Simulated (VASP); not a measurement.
**CoW3: single point with PBEsol**

Crystal: CoW3.

```
CELL_PARAMETERS angstrom
4.33095 0.00000 0.00000
0.00000 4.33095 0.00000
0.00000 0.00000 3.06198
ATOMIC_POSITIONS crystal
Co 0.00000 0.00000 0.00000
W 0.00000 0.50000 0.50000
W 0.50000 0.00000 0.50000
W 0.50000 0.50000 0.00000
```

This cell differs from its parent crystal: ratio of the length along z to the lengths across it x 0.707, volume and fractional coordinates fixed.

| Property | Result |
| --- | --- |
| Program | VASP 6.6.1 |
| Task | single point |
| Functional | PBEsol |
| Potentials or basis | VASP PAW PBE potentials, release 64 (Co, W_sv) |
| Cutoff | 520 eV |
| k mesh | 14 × 14 × 14 |
| Occupations | gaussian, width 0.15 eV |
| Spin | no spin polarisation |

```
Pressure               : 2.4 GPa
Band gap on the k mesh : zero (an odd number of electrons rules out a gap without spin polarisation)
```

Stress tensor (GPa, compression positive):
```
0.44 0.00 0.00
0.00 0.44 0.00
0.00 0.00 6.21
```

Levels at points of the mesh, in eV from the Fermi level:
```tsv
k point	band 23	band 24	band 25	band 26	band 27	band 28	band 29	band 30
(0.00, 0.00, 0.00)	-0.33	-0.17	0.64	0.64	1.38	2.63	2.78	2.78
(0.50, 0.00, 0.00)	-1.52	-0.58	-0.58	-0.15	0.27	0.61	0.69	1.96
(0.50, 0.50, 0.00)	-1.46	-0.54	-0.43	-0.43	-0.41	-0.35	0.64	0.64
(0.00, 0.00, 0.50)	-1.20	-1.20	-0.43	-0.43	-0.33	-0.21	0.96	1.84
(0.50, 0.00, 0.50)	-2.19	-2.12	-0.39	-0.14	0.35	2.26	2.29	2.34
(0.50, 0.50, 0.50)	0.17	0.66	0.66	1.18	1.18	1.41	2.53	2.81
```

Wall time 23 min on 1 thread of Intel Xeon 8259CL, with other jobs on the host, peak memory 0.51 GiB.

Caveat: the stress differs along the axes, from 0 to 6 GPa; the PAW data sets were made with another functional, which shifts forces and pressure a little; spin-orbit coupling is left out, which moves the levels of the heavy elements; the run has no spin polarisation. Spin polarisation is off, so any magnetic state and its effect on volume and gap are missing.
